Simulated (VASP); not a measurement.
# TiH2 (I4/mmm) in VASP: notebook, part 2 of 2

VASP 6.6.1. Earlier steps stand in the parts before.

## Step 3: Single point, PBEsol (6.33 Å³/atom)

This run uses another cell than the first one, of 6.33 Å³/atom.

INCAR

```
SYSTEM = TiH2
ALGO = Normal
EDIFF = 1E-6
ENCUT = 520
GGA = PS
ISIF = 2
ISMEAR = 0
LASPH = .True.
LCHARG = .True.
LELF = .True.
LREAL = .False.
LVHAR = .True.
LWAVE = .False.
NBANDS = 14
NELM = 80
PREC = Accurate
SIGMA = 0.1
```

KPOINTS

```
k-points
0
Gamma
  18 18 18
  0 0 0
```

POSCAR

```
TiH2
1.0
   -1.5542012523      1.5542012523      1.9663970559
    1.5542012523     -1.5542012523      1.9663970559
    1.5542012523      1.5542012523     -1.9663970559
Ti H
1 2
Direct
    0.0000000000      0.0000000000      0.0000000000
    0.7500000000      0.2500000000      0.5000000000
    0.2500000000      0.7500000000      0.5000000000
```

Potentials or basis: VASP PAW PBE potentials, release 64 (Ti_sv, H).

Run with:

```console
> cat potpaw_PBE.64/Ti_sv/POTCAR potpaw_PBE.64/H/POTCAR > POTCAR
> mpirun -np 1 vasp_std > vasp.out
```

OUTCAR:

```text
SYSTEM = TiH2
   EDIFF = 1E-6
   ENCUT = 520
   GGA = PS
   ISIF = 2
   ISMEAR = 0
   LASPH = .True.
   LREAL = .False.
   NELM = 80
   PREC = Accurate

 ion  position               nearest neighbor table
   1  0.000  0.000  0.000-   2 1.84   3 1.84   2 1.84   3 1.84   2 1.84   3 1.84   2 1.84   3 1.84

   2  0.750  0.250  0.500-   1 1.84   1 1.84   1 1.84   1 1.84
   3  0.250  0.750  0.500-   1 1.84   1 1.84   1 1.84   1 1.84

  LATTYP: Found a body centered tetragonal cell.
 ALAT       =     3.1084025046
 C/A-ratio  =     1.2652139181

  Lattice vectors:

 A1 = (  -1.5542012523,   1.5542012523,   1.9663970559)
 A2 = (   1.5542012523,  -1.5542012523,   1.9663970559)
 A3 = (   1.5542012523,   1.5542012523,  -1.9663970559)

Analysis of symmetry for initial positions (statically):
=====================================================================
 Subroutine PRICEL returns:
 Original cell was already a primitive cell.

 Routine SETGRP: Setting up the symmetry group for a
 body centered tetragonal supercell.

 Subroutine GETGRP returns: Found 16 space group operations
[... 183 lines left out ...]
      7       8.5362      2.00000
      8       9.1246      0.04840
      9      10.0359      0.00000
     10      10.2785      0.00000
     11      11.1326      0.00000
     12      24.4890      0.00000
     13      25.1314      0.00000
     14      25.1314      0.00000
[... 377 lines left out ...]
      1     -47.7517      2.00000
      2     -24.1095      2.00000
      3     -23.9277      2.00000
      4     -23.8831      2.00000
      5      -1.0423      2.00000
      6       5.6082      2.00000
      7       8.7996      1.99126
      8       9.3497      0.00000
      9      10.1975      0.00000
     10      10.9659      0.00000
     11      13.8288      0.00000
     12      20.1557      0.00000
     13      23.8196      0.00000
     14      25.5641      0.00000

 [... further k-points ...]

------------------------ aborting loop because EDIFF is reached ----------------------------------------

  FORCE on cell =-STRESS in cart. coord.  units (eV):
  Direction    XX          YY          ZZ          XY          YZ          ZX
  --------------------------------------------------------------------------------------
  -------------------------------------------------------------------------------------
  Total        1.9892503      1.9892503      1.9871264      0.0000000     -0.0000000      0.0000000
  in kB      167.7468225    167.7468225    167.5677176      0.0000000     -0.0000000      0.0000000
  external PRESSURE =     167.6871209 kB  Pullay stress =       0.0000000 kB

 VOLUME and BASIS-vectors are now :
 -----------------------------------------------------------------------------
  energy-cutoff  :      520.00
  volume of cell :       19.00
      direct lattice vectors                 reciprocal lattice vectors
    -1.554201252  1.554201252  1.966397056     0.000000000  0.321708659  0.254272146
     1.554201252 -1.554201252  1.966397056     0.321708659  0.000000000  0.254272146
     1.554201252  1.554201252 -1.966397056     0.321708659  0.321708659  0.000000000

 POSITION                                       TOTAL-FORCE (eV/Angst)
 -----------------------------------------------------------------------------------
      0.00000      0.00000      0.00000         0.000000      0.000000      0.000000
      0.00000      1.55420      0.98320         0.000000     -0.000000     -0.000000
      1.55420      0.00000      0.98320        -0.000000     -0.000000      0.000000
 -----------------------------------------------------------------------------------
    total drift:                                0.000000      0.000000      0.000000

  FREE ENERGIE OF THE ION-ELECTRON SYSTEM (eV)
  ---------------------------------------------------
  free  energy   TOTEN  =       -16.5501394061 eV

  energy  without entropy=      -16.5464691021  energy(sigma->0) =      -16.54830425
```

stdout:

```text
POSCAR found type information on POSCAR TiH
 POSCAR found :  2 types and       3 ions
 scaLAPACK will be used
 -----------------------------------------------------------------------------
|                                                                             |
|                                                                             |
|     You enforced a specific xc type in the INCAR file but a different       |
|     I HOPE YOU KNOW WHAT YOU ARE DOING!                                     |
|                                                                             |
 -----------------------------------------------------------------------------

 LDA part: xc-table for (Slater+PW92), standard interpolation
 POSCAR, INCAR and KPOINTS ok, starting setup
 FFT: planning ... GRIDC
 FFT: planning ... GRID_SOFT
 FFT: planning ... GRID
 WAVECAR not read
 entering main loop
```

Run time: 48 s. Hardware: 1 thread of Intel Xeon Platinum 8559C (Emerald Rapids), shared host; peak memory 0.24 GiB.

What came out:

```
Free energy            : -16.5501 eV
Pressure               : 16.8 GPa
Band gap on the k mesh : zero (bands 7 and 8 overlap by 0.76 eV)
```

Levels at points of the mesh, in eV from the Fermi level:
```csv
k point,band 5,band 6,band 7,band 8,band 9,band 10
"(0.00, 0.00, 0.00)",-11.16,-0.45,-0.45,0.14,1.05,1.29
"(0.50, 0.00, 0.00)",-7.82,-5.12,-0.67,0.36,2.51,3.00
"(0.50, 0.50, 0.00)",-6.03,-5.67,-3.52,2.52,2.79,3.21
"(0.50, 0.50, 0.50)",-7.18,-3.96,-3.41,2.89,2.94,2.94
```

Caveat: the cell stands under pressure; the PAW data sets were made with another functional, which shifts forces and pressure a little.

## Step 4: Single point, PBEsol (6.54 Å³/atom)

This run uses another cell than the first one, of 6.54 Å³/atom.

INCAR

```
SYSTEM = TiH2
ALGO     = Normal         ! electronic algorithm
EDIFF    = 1E-6           ! SCF threshold, eV
ENCUT    = 520            ! plane-wave cutoff, eV
GGA      = PS             ! functional
ISIF     = 2              ! what is computed and relaxed
ISMEAR   = 0              ! smearing method
LASPH    = .True.         ! aspherical terms in the spheres
LCHARG   = .False.        ! write CHGCAR
LREAL    = .False.        ! projectors in reciprocal space
LWAVE    = .False.        ! write WAVECAR
NBANDS   = 14             ! bands
NELM     = 80             ! most SCF steps
PREC     = Accurate       ! precision mode
SIGMA    = 0.1            ! smearing width, eV
```

KPOINTS is that of step 3.

POSCAR

```
TiH2
1.0
   -1.5655760245      1.5655760245      2.0018146443
    1.5655760245     -1.5655760245      2.0018146443
    1.5655760245      1.5655760245     -2.0018146443
Ti H
1 2
Direct
    0.0000000000      0.0000000000      0.0000000000
    0.7500000000      0.2500000000      0.5000000000
    0.2500000000      0.7500000000      0.5000000000
```

Run with:

```console
> cat potpaw_PBE.64/Ti_sv/POTCAR potpaw_PBE.64/H/POTCAR > POTCAR
> mpirun -np 1 vasp_std > vasp.out
```

Wall time 49 s (1 thread of Intel Xeon Platinum 8559C (Emerald Rapids), shared host); peak memory 0.25 GiB.

The run converged. Its results:

| Quantity | Value |
| --- | --- |
| Free energy | -16.6037 eV |
| Pressure | 10.4 GPa |
| Band gap on the k mesh | zero (bands 7 and 8 overlap by 0.74 eV) |

Levels at points of the mesh, in eV from the Fermi level:
| k point | band 4 | band 5 | band 6 | band 7 | band 8 | band 9 | band 10 | band 11 |
| --- | --- | --- | --- | --- | --- | --- | --- | --- |
| (0.00, 0.00, 0.00) | -32.92 | -11.00 | -0.43 | -0.43 | 0.09 | 0.97 | 1.28 | 2.04 |
| (0.50, 0.00, 0.00) | -32.97 | -7.68 | -5.13 | -0.60 | 0.29 | 2.42 | 2.84 | 5.54 |
| (0.50, 0.50, 0.00) | -33.07 | -5.94 | -5.62 | -3.40 | 2.44 | 2.68 | 3.05 | 7.56 |
| (0.50, 0.50, 0.50) | -33.19 | -6.95 | -4.11 | -3.30 | 2.76 | 2.81 | 2.81 | 7.32 |

Caveat: the cell stands under pressure; the PAW data sets were made with another functional, which shifts forces and pressure a little.

## Step 5: Single point, PBEsol (6.75 Å³/atom)

This run uses another cell than the first one, of 6.75 Å³/atom.

INCAR

```
SYSTEM = TiH2
PREC = Accurate
ENCUT = 520
EDIFF = 1E-6
ISMEAR = 0
SIGMA = 0.1
LREAL = .False.
LASPH = .True.
NELM = 60
ALGO = Normal
ISIF = 2
LWAVE = .False.
LCHARG = .True.
GGA = PS
LELF = .True.
LVHAR = .True.
NBANDS = 14
```

KPOINTS

```
regular mesh
0
Gamma
  18 18 18
  0 0 0
```

POSCAR

```
TiH2
1.0
   -1.5768806411      1.5768806411      2.0361905775
    1.5768806411     -1.5768806411      2.0361905775
    1.5768806411      1.5768806411     -2.0361905775
Ti H
1 2
Direct
    0.0000000000      0.0000000000      0.0000000000
    0.7500000000      0.2500000000      0.5000000000
    0.2500000000      0.7500000000      0.5000000000
```

Run with:

```console
> cat potpaw_PBE.64/Ti_sv/POTCAR potpaw_PBE.64/H/POTCAR > POTCAR
> mpirun -np 1 vasp_std > vasp.out
```

Wall time 51 s (1 thread of Intel Xeon Platinum 8559C (Emerald Rapids), shared host); peak memory 0.25 GiB.

The run converged. Its results:

- Free energy: -16.6340 eV
- Pressure: 4.8 GPa
- Band gap on the k mesh: zero (bands 7 and 8 overlap by 0.73 eV)

Levels at points of the mesh, in eV from the Fermi level:
```
           k point  band 3  band 4  band 5  band 6  band 7  band 8  band 9  band 10  band 11  band 12
(0.00, 0.00, 0.00)  -33.03  -33.00  -10.84   -0.41   -0.41    0.04    0.89     1.27     1.94    14.91
(0.50, 0.00, 0.00)  -33.12  -33.04   -7.54   -5.13   -0.54    0.23    2.34     2.70     5.30     7.06
(0.50, 0.50, 0.00)  -33.18  -33.14   -5.85   -5.57   -3.29    2.36    2.59     2.90     7.30     8.11
(0.50, 0.50, 0.50)  -33.24  -33.24   -6.73   -4.24   -3.19    2.64    2.69     2.69     7.19     7.19
```

Caveat: the cell stands under pressure; the PAW data sets were made with another functional, which shifts forces and pressure a little.

## Step 6: Overview

| cell | gap on the mesh (eV) | pressure (GPa) |
| --- | --- | --- |
| a = 2.913 Å, angles 116.0, 116.0, 97.1°, 3 atoms | none | 24.2 |
| a = 2.949 Å, angles 116.4, 116.4, 96.4°, 3 atoms | none | 16.8 |
| a = 2.985 Å, angles 116.7, 116.7, 95.8°, 3 atoms | none | 10.4 |
| a = 3.020 Å, angles 117.0, 117.0, 95.2°, 3 atoms | none | 4.8 |

Alike in all rows: task single point; level PBEsol; potentials or basis VASP PAW PBE potentials, release 64 (Ti_sv, H); no spin polarisation; k mesh 18 × 18 × 18; cutoff (eV) 520; smearing gaussian 0.1 eV.

Caveats: the cell stands under pressure; the PAW data sets were made with another functional, which shifts forces and pressure a little.

Absolute energies hang on the potentials; compare differences alone.
